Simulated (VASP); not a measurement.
# Si4O (I4/mmm) in VASP: notebook

Aim: see how the results for Si4O move with the level of theory and the settings. Levels: PBE, LDA. Tasks: single point.

Everything below comes from runs of VASP 6.6.1. Logs are shortened: lines on timing, memory, paths and dates and some standing lists are left out, and cuts for length are marked.

## 1. The cell of the first run

It takes space group I4/mmm (No. 139, tetragonal). The conventional cell has a = 4.003 Å, b = 4.003 Å, c = 9.433 Å, α = 90.00°, β = 90.00°, γ = 90.00°. Within 3.4 Å of Si (site symmetry 4mm) lie 9 Si at 2.49 to 3.33 Å and 5 O at 3.20 to 3.23 Å. Si (site symmetry mmm) has 2 O at 2.00 Å and 4 Si at 2.49 Å within 2.7 Å. Within 2.7 Å of O (site symmetry 4/mmm) lie 4 Si at 2.00 Å.

## 2. Single point, PBE

Input file INCAR:

```
ALGO = Normal
EDIFF = 1E-6
ENCUT = 600
GGA = PE
GGA_COMPAT = False
ISIF = 2
ISMEAR = 0
LASPH = True
LCHARG = False
LREAL = False
LWAVE = False
NBANDS = 19
NELM = 120
PREC = Accurate
SIGMA = 0.1
```

Input file KPOINTS:

```
Automatic mesh
0
Gamma
  14 14 14
  0.5 0.5 0.5
```

Input file POSCAR:

```
Si4O
1.0
   -2.0013763458      2.0013763458      4.7167466419
    2.0013763458     -2.0013763458      4.7167466419
    2.0013763458      2.0013763458     -4.7167466419
Si O
4 1
Direct
    0.6573449004      0.6573449004      0.0000000000
    0.5000000000      0.0000000000      0.5000000000
    0.0000000000      0.5000000000      0.5000000000
    0.3426550996      0.3426550996      0.0000000000
    0.0000000000      0.0000000000      0.0000000000
```

Potentials or basis: VASP PAW PBE potentials, release 64 (Si, O).

On the command line:

```
$ cat potpaw_PBE.64/Si/POTCAR potpaw_PBE.64/O/POTCAR > POTCAR
$ mpirun -np 1 vasp_std > vasp.out
```

OUTCAR:

```text
EDIFF = 1E-6
   ENCUT = 600
   GGA = PE
   ISIF = 2
   ISMEAR = 0
   LASPH = True
   LREAL = False
   NELM = 120
   PREC = Accurate

 ion  position               nearest neighbor table
   1  0.657  0.657  0.000-   2 2.49   3 2.49   2 2.49   3 2.49   4 2.97
   2  0.500  0.000  0.500-   5 2.00   5 2.00   1 2.49   4 2.49   4 2.49   1 2.49   3 2.83   3 2.83
                             3 2.83   3 2.83
   3  0.000  0.500  0.500-   5 2.00   5 2.00   1 2.49   4 2.49   1 2.49   4 2.49   2 2.83   2 2.83
                             2 2.83   2 2.83
   4  0.343  0.343  0.000-   2 2.49   3 2.49   3 2.49   2 2.49   1 2.97
   5  0.000  0.000  0.000-   2 2.00   3 2.00   3 2.00   2 2.00

  LATTYP: Found a body centered tetragonal cell.
 ALAT       =     4.0027526916
 C/A-ratio  =     2.3567514685

  Lattice vectors:

 A1 = (  -2.0013763458,   2.0013763458,   4.7167466419)
 A2 = (   2.0013763458,  -2.0013763458,   4.7167466419)
 A3 = (   2.0013763458,   2.0013763458,  -4.7167466419)

Analysis of symmetry for initial positions (statically):
=====================================================================
 Subroutine PRICEL returns:
 Original cell was already a primitive cell.

 Routine SETGRP: Setting up the symmetry group for a
 body centered tetragonal supercell.

 Subroutine GETGRP returns: Found 16 space group operations
 (whereof 16 operations were pure point group operations)
 out of a pool of 16 trial point group operations.

The static configuration has the point symmetry D_4h.

Analysis of symmetry for dynamics (positions and initial velocities):
=====================================================================
 Subroutine PRICEL returns:
 Original cell was already a primitive cell.

 Routine SETGRP: Setting up the symmetry group for a
 body centered tetragonal supercell.

 Subroutine GETGRP returns: Found 16 space group operations
 (whereof 16 operations were pure point group operations)
 out of a pool of 16 trial point group operations.

The dynamic configuration has the point symmetry D_4h.

 Subroutine INISYM returns: Found 16 space group operations
 (whereof 16 operations are pure point group operations),
 and found     1 'primitive' translations

----------------------------------------------------------------------------------------

                                     Primitive cell

  volume of cell :      75.5719

  direct lattice vectors                    reciprocal lattice vectors
    -2.001376346  2.001376346  4.716746642     0.000000000  0.249828075  0.106005270
     2.001376346 -2.001376346  4.716746642     0.249828075  0.000000000  0.106005270
     2.001376346  2.001376346 -4.716746642     0.249828075  0.249828075  0.000000000

  length of vectors
     5.500792074  5.500792074  5.500792074     0.271387517  0.271387517  0.353310252

  position of ions in fractional coordinates (direct lattice)
     0.657344900  0.657344900  0.000000000
     0.500000000  0.000000000  0.500000000
     0.000000000  0.500000000  0.500000000
     0.342655100  0.342655100  0.000000000
     0.000000000  0.000000000  0.000000000

  ion indices of the primitive-cell ions
   primitive index   ion index
                 1           1
                 2           2
                 3           3
                 4           4
                 5           5

----------------------------------------------------------------------------------------

 KPOINTS: Automatic mesh

Automatic generation of k-mesh.
 Grid dimensions read from file:
 generate k-points for:   14   14   14

 Generating k-lattice:

  Cartesian coordinates                     Fractional coordinates (reciprocal lattice)
     0.000000000  0.017844863  0.007571805     0.071428571  0.000000000  0.000000000
     0.017844863  0.000000000  0.007571805     0.000000000  0.071428571  0.000000000
     0.017844863  0.017844863  0.000000000     0.000000000  0.000000000  0.071428571

  Length of vectors
     0.019384823  0.019384823  0.025236447

  Shift w.r.t. Gamma in fractional coordinates (k-lattice)
     0.500000000  0.500000000  0.500000000

 Subroutine IBZKPT returns following result:
 ===========================================

 Found    240 irreducible k-points:

 Following reciprocal coordinates:
            Coordinates               Weight
  0.035714  0.035714  0.035714      8.000000
  0.107143  0.035714  0.035714     16.000000
  0.178571  0.035714  0.035714     16.000000
  0.250000  0.035714  0.035714     16.000000
  0.321429  0.035714  0.035714     16.000000
  0.392857  0.035714  0.035714     16.000000
[... 16 lines left out ...]
  0.250000  0.178571  0.035714     16.000000
  0.321429  0.178571  0.035714     16.000000
 [... further k-points ...]
   k-points           NKPTS =    240   k-points in BZ     NKDIM =    240   number of bands    NBANDS=     19
   number of dos      NEDOS =    301   number of ions     NIONS =      5
   total plane-waves  NPLWV = 110592
   dimension x,y,z NGX =    48 NGY =   48 NGZ =   48
   dimension x,y,z NGXF=    96 NGYF=   96 NGZF=   96
   ions per type =               4   1
   NGX,Y,Z   is equivalent  to a cutoff of  14.51, 14.51, 14.51 a.u.
   NGXF,Y,Z  is equivalent  to a cutoff of  29.01, 29.01, 29.01 a.u.
 SYSTEM =  unknown system
   PREC   = accura    normal or accurate (medium, high low for compatibility)
   ISTART =      0    job   : 0-new  1-cont  2-samecut
   ICHARG =      2    charge: 1-file 2-atom 10-const
   ISPIN  =      1    spin polarized calculation?
   LNONCOLLINEAR =      F non collinear calculations
   LSORBIT =      F    spin-orbit coupling
   LASPH  =      T    aspherical Exc in radial PAW
   ENCUT  =  600.0 eV  44.10 Ry    6.64 a.u.  10.99 10.99 10.99*2*pi/ulx,y,z
   NELM   =    120;   NELMIN=  2; NELMDL= -5     # of ELM steps
   EDIFF  = 0.1E-05   stopping-criterion for ELM
   LREAL  =      F    real-space projection
   EDIFFG = 0.1E-04   stopping-criterion for IOM
   NSW    =      0    number of steps for IOM
   IBRION =     -1    ionic relax: 0-MD 1-quasi-New 2-CG
   NFREE  =      0    steps in history (QN), initial steepest desc. (CG)
   ISIF   =      2    stress and relaxation
   ISYM   =      2    0-nonsym 1-usesym 2-fastsym
   POTIM  = 0.5000    time-step for ionic-motion
   TEBEG  =    0.0;   TEEND  =   0.0 temperature during run
   PSTRESS=    0.0 pullay stress
   NELECT =      22.0000    total number of electrons
   NUPDOWN=      -1.0000    fix difference up-down
   EMIN   =  10.00;   EMAX   =-10.00  energy-range for DOS
   EFERMI =   0.00;   METHOD = LEGACY
   ISMEAR =     0;   SIGMA  =   0.10  broadening in eV -4-tet -1-fermi 0-gaus
   EFERMI_NEDOS =   21; number of points for ismear=-14 and -15
   IALGO  =     38    algorithm
   IMIX   =      4    mixing-type and parameters
     AMIX     =   0.40;   BMIX     =  1.00
     AMIX_MAG =   1.60;   BMIX_MAG =  1.00
  volume/ion in A,a.u.               =      15.11       102.00
  Fermi-wavevector in a.u.,A,eV,Ry     =   1.084998  2.050349 16.017067  1.177221
  Thomas-Fermi vector in A             =   2.221102
   LORBIT       =      0    0 simple, 1 ext, 2 COOP (PROOUT), +10 PAW based schemes
   GGA     = PE    functional components
   LHFCALC =     F    Hartree Fock is set to
   AEXX    =    0.0000 exact exchange contribution
   IVDW    =     0    specifies the selected vdW correction
   LEPSILON=     F    determine dielectric tensor
   LRPA    =     F    only Hartree local field effects (RPA)
 non-spin polarized calculation
 Gauss-broadening in eV      SIGMA  =   0.10
  energy-cutoff  :      600.00
  volume of cell :       75.57
 maximum number of plane-waves:      2550
 NGX is ok and might be reduce to    48

 number of electron      21.9999999 magnetization

 Free energy of the ion-electron system (eV)
  ---------------------------------------------------
  ext. energy  EPLUGINS =         0.00000000
  ---------------------------------------------------
  free energy    TOTEN  =       -26.56283014 eV

  energy without entropy =      -26.55561334  energy(sigma->0) =      -26.55922174

 E-fermi :   7.3489     XC(G=0): -10.4148

 val. band max:        7.3451000847   @ k =  -0.3214   0.4643   0.3214
 cond. band min:       7.3545346174   @ k =  -0.3214  -0.3214   0.2500
 fundamental gap:      0.0094345326
 Fermi energy:         7.3489226460

 k-point     1 :       0.0357    0.0357    0.0357
  band No.  band energies     occupation
      1     -12.8979      2.00000
      2      -4.2309      2.00000
      3      -0.6844      2.00000
      4      -0.3179      2.00000
      5       0.1162      2.00000
      6       2.7832      2.00000
[... 11 lines left out ...]
     18      15.5648      0.00000
     19      15.5797      0.00000

 k-point     2 :       0.1071    0.0357    0.0357
  band No.  band energies     occupation
      1     -12.8705      2.00000
      2      -4.2910      2.00000
      3      -0.8614      2.00000
      4      -0.2207      2.00000
      5       0.1719      2.00000
      6       3.0472      2.00000
[... 11 lines left out ...]
     18      14.8817      0.00000
     19      15.2564      0.00000

 k-point     3 :       0.1786    0.0357    0.0357
  band No.  band energies     occupation
      1     -12.8303      2.00000
      2      -4.3902      2.00000
      3      -0.9752      2.00000
      4      -0.1811      2.00000
      5       0.3266      2.00000
      6       2.7384      2.00000
[... 11 lines left out ...]
     18      14.1290      0.00000
     19      14.8739      0.00000

 k-point     4 :       0.2500    0.0357    0.0357
  band No.  band energies     occupation
      1     -12.7846      2.00000
      2      -4.5152      2.00000
      3      -0.9925      2.00000
      4      -0.1313      2.00000
      5       0.5325      2.00000
      6       2.1468      2.00000
[... 11 lines left out ...]
     18      13.5114      0.00000
     19      14.5848      0.00000

 k-point     5 :       0.3214    0.0357    0.0357
  band No.  band energies     occupation
      1     -12.7424      2.00000
      2      -4.6387      2.00000
      3      -0.9180      2.00000
      4      -0.0495      2.00000
      5       0.7565      2.00000
      6       1.5816      2.00000
[... 11 lines left out ...]
     18      13.7483      0.00000
     19      14.9412      0.00000

 k-point     6 :       0.3929    0.0357    0.0357
  band No.  band energies     occupation
      1     -12.7127      2.00000
      2      -4.7289      2.00000
      3      -0.8034      2.00000
      4       0.0475      2.00000
      5       0.9491      2.00000
      6       1.1706      2.00000
[... 11 lines left out ...]
     18      14.0556      0.00000
     19      14.8095      0.00000

 k-point     7 :       0.4643    0.0357    0.0357
  band No.  band energies     occupation
      1     -12.7020      2.00000
      2      -4.7619      2.00000
      3      -0.7444      2.00000
      4       0.1010      2.00000
      5       0.9074      2.00000
      6       1.1539      2.00000
[... 11 lines left out ...]
     18      14.1422      0.00000
     19      14.7001      0.00000

 k-point     8 :      -0.0357    0.0357    0.0357
  band No.  band energies     occupation
      1     -12.9076      2.00000
      2      -4.2112      2.00000
      3      -0.5182      2.00000
      4      -0.4583      2.00000
      5       0.1180      2.00000
      6       2.6669      2.00000
[... 256 lines left out ...]
 k-point    20 :      -0.1071    0.1071    0.0357
  band No.  band energies     occupation
      1     -12.8714      2.00000
      2      -4.3066      2.00000
      3      -0.8535      2.00000
      4      -0.1519      2.00000
      5       0.2601      2.00000
      6       2.8955      2.00000
[... 11 lines left out ...]
     18      14.7453      0.00000
     19      15.5694      0.00000

 k-point    21 :      -0.0357    0.1071    0.0357
  band No.  band energies     occupation
      1     -12.8803      2.00000
      2      -4.2931      2.00000
      3      -0.5970      2.00000
      4      -0.3989      2.00000
      5       0.1864      2.00000
      6       2.8600      2.00000
[... 11 lines left out ...]
     18      15.1823      0.00000
     19      15.2100      0.00000

 k-point    22 :       0.1786    0.1786    0.0357
  band No.  band energies     occupation
      1     -12.7672      2.00000
      2      -4.3123      2.00000
      3      -1.7245      2.00000
      4      -0.2661      2.00000
      5       0.9729      2.00000
      6       2.3730      2.00000
[... 11 lines left out ...]
     18      13.0371      0.00000
     19      14.9616      0.00000

 k-point    23 :       0.2500    0.1786    0.0357
  band No.  band energies     occupation
      1     -12.7252      2.00000
      2      -4.3043      2.00000
      3      -1.9214      2.00000
      4      -0.2263      2.00000
      5       0.9109      2.00000
      6       2.1825      2.00000
[... 11 lines left out ...]
     18      13.1239      0.00000
     19      14.9164      0.00000

 k-point    24 :       0.3214    0.1786    0.0357
  band No.  band energies     occupation
      1     -12.6868      2.00000
      2      -4.3354      2.00000
      3      -1.9630      2.00000
      4      -0.1060      2.00000
      5       0.5351      2.00000
      6       2.1569      2.00000
[... 11 lines left out ...]
     18      13.4142      0.00000
     19      14.8076      0.00000

 [... further k-points ...]

------------------------ aborting loop because EDIFF is reached ----------------------------------------

  FORCE on cell =-STRESS in cart. coord.  units (eV):
  Direction    XX          YY          ZZ          XY          YZ          ZX
  --------------------------------------------------------------------------------------
  -------------------------------------------------------------------------------------
  Total        0.0144072      0.0144072     -0.0512044      0.0000000      0.0000000      0.0000000
  in kB        0.3054436      0.3054436     -1.0855697      0.0000000      0.0000000      0.0000000
  external PRESSURE =      -0.1582275 kB  Pullay stress =       0.0000000 kB

 VOLUME and BASIS-vectors are now :
 -----------------------------------------------------------------------------
  energy-cutoff  :      600.00
  volume of cell :       75.57
      direct lattice vectors                 reciprocal lattice vectors
    -2.001376346  2.001376346  4.716746642     0.000000000  0.249828075  0.106005270
     2.001376346 -2.001376346  4.716746642     0.249828075  0.000000000  0.106005270
     2.001376346  2.001376346 -4.716746642     0.249828075  0.249828075  0.000000000

 POSITION                                       TOTAL-FORCE (eV/Angst)
 -----------------------------------------------------------------------------------
      0.00000      0.00000      6.20106         0.000000      0.000000     -0.007922
      0.00000      2.00138      0.00000         0.000000      0.000000      0.000000
      2.00138      0.00000      0.00000         0.000000      0.000000      0.000000
      0.00000      0.00000      3.23243        -0.000000     -0.000000      0.007922
      0.00000      0.00000      0.00000         0.000000      0.000000      0.000000
 -----------------------------------------------------------------------------------
    total drift:                                0.000000     -0.000000      0.000000

  FREE ENERGIE OF THE ION-ELECTRON SYSTEM (eV)
  ---------------------------------------------------
  free  energy   TOTEN  =       -26.5628301441 eV

  energy  without entropy=      -26.5556133400  energy(sigma->0) =      -26.55922174
```

Run time: 17 min. Hardware: 1 thread of Oxide Virtual Turin-like, shared host; peak memory 0.51 GiB.

Results:

| Property | Result |
| --- | --- |
| Free energy | -26.5628 eV |
| Pressure | 0.0 GPa |
| Largest force | 0.008 eV/Å |
| Band gap on the k mesh | zero (bands 11 and 12 overlap by 1.39 eV) |

Forces in eV/Å, atoms in the order of the input:
```
Si   0.000  0.000 -0.008
Si   0.000  0.000  0.000
Si   0.000  0.000  0.000
Si   0.000  0.000  0.008
O    0.000  0.000  0.000
```

Stress tensor (GPa, compression positive):
```
 0.03  0.00  0.00
 0.00  0.03  0.00
 0.00  0.00 -0.11
```

(Continued in part 2 of 2.)

The gap in the log of VASP goes by the Fermi energy; the results here count the filled bands.